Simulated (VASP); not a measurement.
# TiPdSe2 (P4/mmm) in VASP: a series of runs

Runs on TiPdSe2. Level: PBE. Tasks: relaxation of cell and atoms.

Program: VASP 6.6.1. These are calculated values, not measurements. Logs are shortened: lines on timing, memory, paths and dates and some standing lists are left out, and cuts for length are marked.

## (1) The cell of the first run

The structure is tetragonal, space group P4/mmm (No. 123). The conventional cell has a = 4.753 Å, b = 4.753 Å, c = 3.361 Å, α = 90.00°, β = 90.00°, γ = 90.00°. Ti (site symmetry 4/mmm) has 8 Se at 2.91 Å and 4 Pd at 3.36 Å and 2 Ti at 3.36 Å within 3.8 Å. Pd (site symmetry 4/mmm) has 8 Se at 2.91 Å and 4 Ti at 3.36 Å and 2 Pd at 3.36 Å within 3.8 Å. Se (site symmetry mmm) has 4 Ti at 2.91 Å and 4 Pd at 2.91 Å and 6 Se at 3.36 Å within 3.8 Å.

The cell was generated, and may not be a known phase.

## (2) Relaxation of cell and atoms, PBE, collinear spin

The input, INCAR:

```
ALGO = Normal
EDIFF = 1E-7
EDIFFG = -0.04
ENCUT = 500
GGA = PE
GGA_COMPAT = F
IBRION = 2
ISIF = 3
ISMEAR = 0
ISPIN = 2
LASPH = T
LCHARG = F
LMAXMIX = 4
LORBIT = 11
LREAL = F
LWAVE = F
MAGMOM = 1 0 0 0
NELM = 200
NELMIN = 4
NSW = 90
PREC = Accurate
SIGMA = 0.1
```

The input, KPOINTS:

```
k-points
0
Gamma
  4 4 6
```

The input, POSCAR:

```
TiPdSe2
1.0
    4.7527741600      0.0000000000      0.0000000000
    0.0000000000      4.7527741600      0.0000000000
    0.0000000000      0.0000000000      3.3608875500
Ti Pd Se
1 1 2
Direct
    0.5000000000      0.5000000000      0.0000000000
    0.0000000000      0.0000000000      0.0000000000
    0.0000000000      0.5000000000      0.5000000000
    0.5000000000      0.0000000000      0.5000000000
```

Potentials or basis: VASP PAW PBE potentials, release 64 (Ti_sv, Pd, Se).

Launch:

```
> cat potpaw_PBE.64/Ti_sv/POTCAR potpaw_PBE.64/Pd/POTCAR potpaw_PBE.64/Se/POTCAR > POTCAR
> mpirun -np 1 vasp_std > vasp.out
```

OUTCAR:

```text
EDIFF = 1E-7
   EDIFFG = -0.04
   ENCUT = 500
   GGA = PE
   IBRION = 2
   ISIF = 3
   ISMEAR = 0
   ISPIN = 2
   LASPH = T
   LORBIT = 11
   LREAL = F
   NELM = 200
   NELMIN = 4
   NSW = 90
   PREC = Accurate

 ion  position               nearest neighbor table
   1  0.500  0.500  0.000-
   2  0.000  0.000  0.000-   3 2.91   4 2.91   3 2.91   4 2.91   3 2.91   3 2.91   4 2.91   4 2.91

   3  0.000  0.500  0.500-   2 2.91   2 2.91   2 2.91   2 2.91
   4  0.500  0.000  0.500-   2 2.91   2 2.91   2 2.91   2 2.91

  LATTYP: Found a simple tetragonal cell.
 ALAT       =     4.7527741600
 C/A-ratio  =     0.7071422788

  Lattice vectors:

 A1 = (   4.7527741600,   0.0000000000,   0.0000000000)
 A2 = (   0.0000000000,   4.7527741600,   0.0000000000)
 A3 = (   0.0000000000,   0.0000000000,   3.3608875500)

Analysis of symmetry for initial positions (statically):
=====================================================================
 Subroutine PRICEL returns:
 Original cell was already a primitive cell.

 Routine SETGRP: Setting up the symmetry group for a
 simple tetragonal supercell.

 Subroutine GETGRP returns: Found 16 space group operations
 (whereof 16 operations were pure point group operations)
 out of a pool of 16 trial point group operations.

The static configuration has the point symmetry D_4h.

Analysis of symmetry for dynamics (positions and initial velocities):
=====================================================================
 Subroutine PRICEL returns:
 Original cell was already a primitive cell.

 Routine SETGRP: Setting up the symmetry group for a
 simple tetragonal supercell.

 Subroutine GETGRP returns: Found 16 space group operations
 (whereof 16 operations were pure point group operations)
 out of a pool of 16 trial point group operations.

The dynamic configuration has the point symmetry D_4h.

Analysis of structural, dynamic, and magnetic symmetry:
=====================================================================
 Subroutine PRICEL returns:
 Original cell was already a primitive cell.

 Routine SETGRP: Setting up the symmetry group for a
 simple tetragonal supercell.

 Subroutine GETGRP returns: Found 16 space group operations
 (whereof 16 operations were pure point group operations)
 out of a pool of 16 trial point group operations.

The overall configuration has the point symmetry D_4h.

 Subroutine INISYM returns: Found 16 space group operations
 (whereof 16 operations are pure point group operations),
 and found     1 'primitive' translations

----------------------------------------------------------------------------------------

                                     Primitive cell

  volume of cell :      75.9186

  direct lattice vectors                    reciprocal lattice vectors
     4.752774160  0.000000000  0.000000000     0.210403433  0.000000000  0.000000000
     0.000000000  4.752774160  0.000000000     0.000000000  0.210403433  0.000000000
     0.000000000  0.000000000  3.360887550     0.000000000  0.000000000  0.297540452

  length of vectors
     4.752774160  4.752774160  3.360887550     0.210403433  0.210403433  0.297540452

  position of ions in fractional coordinates (direct lattice)
     0.500000000  0.500000000  0.000000000
     0.000000000  0.000000000  0.000000000
     0.000000000  0.500000000  0.500000000
     0.500000000  0.000000000  0.500000000

  ion indices of the primitive-cell ions
   primitive index   ion index
                 1           1
                 2           2
                 3           3
                 4           4

----------------------------------------------------------------------------------------

 KPOINTS: k-points

Automatic generation of k-mesh.
 Grid dimensions read from file:
 generate k-points for:    4    4    6

 Generating k-lattice:

  Cartesian coordinates                     Fractional coordinates (reciprocal lattice)
     0.052600858  0.000000000  0.000000000     0.250000000  0.000000000  0.000000000
     0.000000000  0.052600858  0.000000000     0.000000000  0.250000000  0.000000000
     0.000000000  0.000000000  0.049590075     0.000000000  0.000000000  0.166666667

  Length of vectors
     0.052600858  0.052600858  0.049590075

  Shift w.r.t. Gamma in fractional coordinates (k-lattice)
     0.000000000  0.000000000  0.000000000

 Subroutine IBZKPT returns following result:
 ===========================================

 Found     24 irreducible k-points:

 Following reciprocal coordinates:
            Coordinates               Weight
  0.000000  0.000000  0.000000      1.000000
  0.250000  0.000000  0.000000      4.000000
  0.500000  0.000000  0.000000      2.000000
  0.250000  0.250000  0.000000      4.000000
  0.500000  0.250000  0.000000      4.000000
  0.500000  0.500000  0.000000      1.000000
[... 16 lines left out ...]
  0.500000  0.250000  0.500000      4.000000
  0.500000  0.500000  0.500000      1.000000
   k-points           NKPTS =     24   k-points in BZ     NKDIM =     24   number of bands    NBANDS=     22
   number of dos      NEDOS =    301   number of ions     NIONS =      4
   total plane-waves  NPLWV =  36288
   dimension x,y,z NGX =    36 NGY =   36 NGZ =   28
   dimension x,y,z NGXF=    72 NGYF=   72 NGZF=   56
   ions per type =               1   1   2
   NGX,Y,Z   is equivalent  to a cutoff of  12.59, 12.59, 13.85 a.u.
   NGXF,Y,Z  is equivalent  to a cutoff of  25.18, 25.18, 27.70 a.u.
 SYSTEM =  unknown system
   PREC   = accura    normal or accurate (medium, high low for compatibility)
   ISTART =      0    job   : 0-new  1-cont  2-samecut
   ICHARG =      2    charge: 1-file 2-atom 10-const
   ISPIN  =      2    spin polarized calculation?
   LNONCOLLINEAR =      F non collinear calculations
   LSORBIT =      F    spin-orbit coupling
   LASPH  =      T    aspherical Exc in radial PAW
   ENCUT  =  500.0 eV  36.75 Ry    6.06 a.u.   8.67  8.67  6.13*2*pi/ulx,y,z
   NELM   =    200;   NELMIN=  4; NELMDL= -5     # of ELM steps
   EDIFF  = 0.1E-06   stopping-criterion for ELM
   LREAL  =      F    real-space projection
   EDIFFG = -.4E-01   stopping-criterion for IOM
   NSW    =     90    number of steps for IOM
   IBRION =      2    ionic relax: 0-MD 1-quasi-New 2-CG
   NFREE  =      1    steps in history (QN), initial steepest desc. (CG)
   ISIF   =      3    stress and relaxation
   ISYM   =      2    0-nonsym 1-usesym 2-fastsym
   POTIM  = 0.5000    time-step for ionic-motion
   TEBEG  =    0.0;   TEEND  =   0.0 temperature during run
   PSTRESS=    0.0 pullay stress
   NELECT =      34.0000    total number of electrons
   NUPDOWN=      -1.0000    fix difference up-down
   EMIN   =  10.00;   EMAX   =-10.00  energy-range for DOS
   EFERMI =   0.00;   METHOD = LEGACY
   ISMEAR =     0;   SIGMA  =   0.10  broadening in eV -4-tet -1-fermi 0-gaus
   EFERMI_NEDOS =   21; number of points for ismear=-14 and -15
   IALGO  =     38    algorithm
   IMIX   =      4    mixing-type and parameters
     AMIX     =   0.40;   BMIX     =  1.00
     AMIX_MAG =   1.60;   BMIX_MAG =  1.00
  volume/ion in A,a.u.               =      18.98       128.08
  Fermi-wavevector in a.u.,A,eV,Ry     =   1.252521  2.366922 21.344941  1.568809
  Thomas-Fermi vector in A             =   2.386417
   LORBIT       =     11    0 simple, 1 ext, 2 COOP (PROOUT), +10 PAW based schemes
   GGA     = PE    functional components
   LHFCALC =     F    Hartree Fock is set to
   AEXX    =    0.0000 exact exchange contribution
   IVDW    =     0    specifies the selected vdW correction
   LEPSILON=     F    determine dielectric tensor
   LRPA    =     F    only Hartree local field effects (RPA)
 conjugate gradient relaxation of ions
 spin polarized calculation
 Gauss-broadening in eV      SIGMA  =   0.10
  energy-cutoff  :      500.00
  volume of cell :       75.92
 maximum number of plane-waves:      1984
 NGX is ok and might be reduce to    36
   NGX = 17   NGY = 17   NGZ = 13

--------------------------------------- Ionic step        1  -------------------------------------------

 number of electron      33.9999995 magnetization       0.0004116

 number of electron      33.9999995 magnetization      -0.0012010

 Free energy of the ion-electron system (eV)
  ---------------------------------------------------
  ext. energy  EPLUGINS =         0.00000000
  ---------------------------------------------------
  free energy    TOTEN  =       -21.66189984 eV

  energy without entropy =      -21.64081517  energy(sigma->0) =      -21.65135751

------------------------ aborting loop because EDIFF is reached ----------------------------------------

  FORCE on cell =-STRESS in cart. coord.  units (eV):
  Direction    XX          YY          ZZ          XY          YZ          ZX
  --------------------------------------------------------------------------------------
  -------------------------------------------------------------------------------------
  Total       -5.5301354     -5.5301354     -3.6401899      0.0000000     -0.0000000      0.0000000
  in kB     -116.7072963   -116.7072963    -76.8221184      0.0000000     -0.0000000      0.0000000
  external PRESSURE =    -103.4122370 kB  Pullay stress =       0.0000000 kB
[... 137 lines left out ...]
  energy  without entropy=      -21.9811612321  energy(sigma->0) =      -21.99232497

--------------------------------------- Ionic step        5  -------------------------------------------

 number of electron      33.9999993 magnetization      -0.0001943

 Free energy of the ion-electron system (eV)
  ---------------------------------------------------
  ext. energy  EPLUGINS =         0.00000000
  ---------------------------------------------------
  free energy    TOTEN  =       -22.00868709 eV

  energy without entropy =      -21.99003653  energy(sigma->0) =      -21.99936181

 E-fermi :   8.7975     XC(G=0): -11.7152

 val. band max:        8.7874144329   @ k =   0.0000   0.0000   0.3333
 cond. band min:       8.8246600512   @ k =   0.2500   0.2500   0.1667
 fundamental gap:      0.0372456182
 Fermi energy:         8.7975175029

 spin component 1

 k-point     1 :       0.0000    0.0000    0.0000
  band No.  band energies     occupation
      1     -49.0575      1.00000
      2     -25.3327      1.00000
      3     -25.3327      1.00000
      4     -25.2566      1.00000
      5      -6.9035      1.00000
      6      -4.5479      1.00000
[... 573 lines left out ...]
      5      -4.8741      1.00000
      6      -4.8741      1.00000
[... 14 lines left out ...]
     21       9.2531      0.00000
     22       9.8558      0.00000
 Fermi energy:         8.7975175029

 spin component 2

 k-point     1 :       0.0000    0.0000    0.0000
  band No.  band energies     occupation
      1     -49.0577      1.00000
      2     -25.3329      1.00000
      3     -25.3329      1.00000
      4     -25.2568      1.00000
      5      -6.9035      1.00000
      6      -4.5479      1.00000
[... 620 lines left out ...]
  FREE ENERGIE OF THE ION-ELECTRON SYSTEM (eV)
  ---------------------------------------------------
  free  energy   TOTEN  =       -22.0086870859 eV

  energy  without entropy=      -21.9900365284  energy(sigma->0) =      -21.99936181

 reached required accuracy - stopping structural energy minimisation

 total charge

# of ion       s       p       d       tot
------------------------------------------
    1        2.124   6.067   1.911  10.102
    2        0.378   0.399   8.584   9.361
    3        1.490   2.250   0.071   3.812
    4        1.490   2.250   0.071   3.812
--------------------------------------------------
tot          5.483  10.966  10.637  27.087

 magnetization (x)

# of ion       s       p       d       tot
------------------------------------------
    1       -0.000  -0.000  -0.000  -0.000
    2        0.000  -0.000   0.000   0.000
    3        0.000   0.000  -0.000   0.000
    4        0.000   0.000  -0.000   0.000
--------------------------------------------------
tot         -0.000   0.000  -0.000  -0.000
```

Wall time 9.5 min (1 thread of Oxide Virtual Turin-like, shared host); peak memory 0.23 GiB.

What came out:

```yaml
Free_energy: -22.0087 eV
Relaxed_volume: 16.82 Å³/atom
Relaxed_cell: a = 4.486 Å, b = 4.486 Å, c = 3.343 Å, α = 90.00°, β = 90.00°, γ = 90.00°
Space_group_after_relaxing_to_0.1_Å: P4/mmm (No. 123)
Energy_gained_by_relaxing: 86.7 meV/atom
Ionic_steps: 5
Pressure_after_relaxing: 0.0 GPa
Band_gap_on_the_k_mesh: zero (filled and empty bands overlap)
Net_moment: 0.00 μB per cell
Valence_electrons_inside_the_program's_atomic_spheres: Ti 10.10; Pd 9.36; Se 3.81
```

Stress tensor (GPa, compression positive):
```
 0.09  0.00  0.00
 0.00  0.09  0.00
 0.00  0.00 -0.27
```

Step by step:
```
step  energy change (eV)  largest force (eV/Å)  pressure (GPa)  volume (Å³)
   1              0.0000                0.0000          -10.34        75.92
   2             -0.2391                0.0000            8.17        63.23
   3             -0.3298                0.0000            0.27        67.14
   4             -0.3416                0.0000            0.13        67.20
   5             -0.3468                0.0000           -0.03        67.28
```

Final structure:
```xyz
4
Lattice="4.4864 0.0000 0.0000 0.0000 4.4864 0.0000 0.0000 0.0000 3.3426" Properties=species:S:1:pos:R:3 pbc="T T T"
Ti    2.2432    2.2432    3.3426
Pd    0.0000    0.0000    0.0000
Se    0.0000    2.2432    1.6713
Se    2.2432    0.0000    1.6713
```

Levels at points of the mesh, in eV from the Fermi level:
Spin up:
```tsv
k point	band 14	band 15	band 16	band 17	band 18	band 19	band 20	band 21
(0.00, 0.00, 0.00)	-2.18	-2.07	-1.27	-1.27	-0.31	0.37	0.37	0.67
(0.50, 0.00, 0.00)	-2.39	-1.80	-1.70	-0.80	0.29	0.46	0.91	0.93
(0.50, 0.50, 0.00)	-2.21	-0.68	-0.68	0.32	1.27	1.78	2.73	2.73
(0.00, 0.00, 0.50)	-1.72	-1.02	0.88	1.28	1.28	1.51	2.27	2.37
(0.50, 0.00, 0.50)	-2.84	-2.48	-1.54	-0.45	-0.10	0.44	0.86	1.59
(0.50, 0.50, 0.50)	-2.55	-2.55	-0.87	0.03	0.15	0.38	0.46	0.46
```
Spin down:
```
           k point  band 13  band 14  band 15  band 16  band 17  band 18  band 19  band 20  band 21  band 22
(0.00, 0.00, 0.00)    -2.38    -2.18    -2.07    -1.27    -1.27    -0.31     0.37     0.37     0.67     0.71
(0.50, 0.00, 0.00)    -2.77    -2.39    -1.80    -1.70    -0.80     0.29     0.46     0.91     0.93     2.33
(0.50, 0.50, 0.00)    -2.76    -2.21    -0.68    -0.68     0.32     1.27     1.78     2.73     2.73     3.13
(0.00, 0.00, 0.50)    -3.19    -1.72    -1.02     0.88     1.28     1.28     1.51     2.27     2.37     2.37
(0.50, 0.00, 0.50)    -3.14    -2.84    -2.48    -1.54    -0.45    -0.10     0.44     0.86     1.59     3.09
(0.50, 0.50, 0.50)    -2.97    -2.55    -2.55    -0.87     0.03     0.15     0.38     0.46     0.46     1.06
```

## (3) Relaxation of cell and atoms, PBE

This run uses another cell than the first one, of 16.82 Å³/atom.

The input, INCAR:

```
PREC = Accurate
ENCUT = 500
EDIFF = 1E-7
ISMEAR = 0
SIGMA = 0.1
LREAL = F
LASPH = T
NELM = 120
ALGO = Normal
ISIF = 3
LWAVE = F
LCHARG = F
GGA = PE
IBRION = 2
NSW = 100
EDIFFG = -0.01
GGA_COMPAT = F
NELMIN = 4
```

The input, KPOINTS:

```
Automatic mesh
0
Gamma
  10 10 14
```

The input, POSCAR:

```
TiPdSe2
1.0
    4.4950674436      0.0000000000      0.0000000000
    0.0000000000      4.4950674436      0.0000000000
    0.0000000000      0.0000000000      3.3298022011
Ti Pd Se
1 1 2
Direct
    0.5000000000      0.5000000000      0.0000000000
    0.0000000000      0.0000000000      0.0000000000
    0.0000000000      0.5000000000      0.5000000000
    0.5000000000      0.0000000000      0.5000000000
```

Potentials or basis: VASP PAW PBE potentials, release 64 (Ti_sv, Pd, Se).

Launch:

```
> cat potpaw_PBE.64/Ti_sv/POTCAR potpaw_PBE.64/Pd/POTCAR potpaw_PBE.64/Se/POTCAR > POTCAR
> mpirun -np 1 vasp_std > vasp.out
```

It took 14 min on 1 thread of Oxide Virtual Turin-like, shared host; peak memory 0.35 GiB.

It converged, with:

```yaml
Free_energy: -22.0212 eV
Relaxed_volume: 16.80 Å³/atom
Relaxed_cell: a = 4.480 Å, b = 4.480 Å, c = 3.349 Å, α = 90.00°, β = 90.00°, γ = 90.00°
Space_group_after_relaxing_to_0.1_Å: P4/mmm (No. 123)
Energy_gained_by_relaxing: 0.4 meV/atom
Ionic_steps: 5
Pressure_after_relaxing: 0.0 GPa
Band_gap_on_the_k_mesh: zero (bands 17 and 18 overlap by 2.12 eV)
```

The path:
```csv
step,energy change (eV),largest force (eV/Å),pressure (GPa),volume (Å³)
1,0.0000,0.0000,-0.11,67.28
2,-0.0014,0.0000,0.08,67.17
3,-0.0015,0.0000,0.15,67.13
4,-0.0016,0.0000,-0.12,67.29
5,-0.0016,0.0000,0.00,67.21
```

Final structure:
```yaml
crystal:
  lattice:
    - [4.48009, 0.00000, 0.00000]
    - [0.00000, 4.48009, 0.00000]
    - [0.00000, 0.00000, 3.34880]
  atoms:
    - { symbol: Ti, position: [0.50000, 0.50000, 0.00000] }
    - { symbol: Pd, position: [0.00000, 0.00000, 0.00000] }
    - { symbol: Se, position: [0.00000, 0.50000, 0.50000] }
    - { symbol: Se, position: [0.50000, 0.00000, 0.50000] }
```

Levels at points of the mesh, in eV from the Fermi level:
| k point | band 13 | band 14 | band 15 | band 16 | band 17 | band 18 | band 19 | band 20 | band 21 |
| --- | --- | --- | --- | --- | --- | --- | --- | --- | --- |
| (0.00, 0.00, 0.00) | -2.40 | -2.22 | -2.05 | -1.26 | -1.26 | -0.34 | 0.38 | 0.38 | 0.69 |
| (0.50, 0.00, 0.00) | -2.79 | -2.42 | -1.81 | -1.72 | -0.78 | 0.30 | 0.44 | 0.91 | 0.94 |
| (0.50, 0.50, 0.00) | -2.78 | -2.18 | -0.69 | -0.69 | 0.35 | 1.28 | 1.77 | 2.73 | 2.73 |
| (0.00, 0.00, 0.50) | -3.18 | -1.75 | -1.02 | 0.89 | 1.27 | 1.27 | 1.52 | 2.27 | 2.37 |
| (0.50, 0.00, 0.50) | -3.17 | -2.86 | -2.49 | -1.57 | -0.45 | -0.08 | 0.46 | 0.84 | 1.60 |
| (0.50, 0.50, 0.50) | -2.99 | -2.57 | -2.57 | -0.90 | 0.05 | 0.17 | 0.38 | 0.48 | 0.48 |

The gap in the log of VASP goes by the Fermi energy; the results here count the filled bands.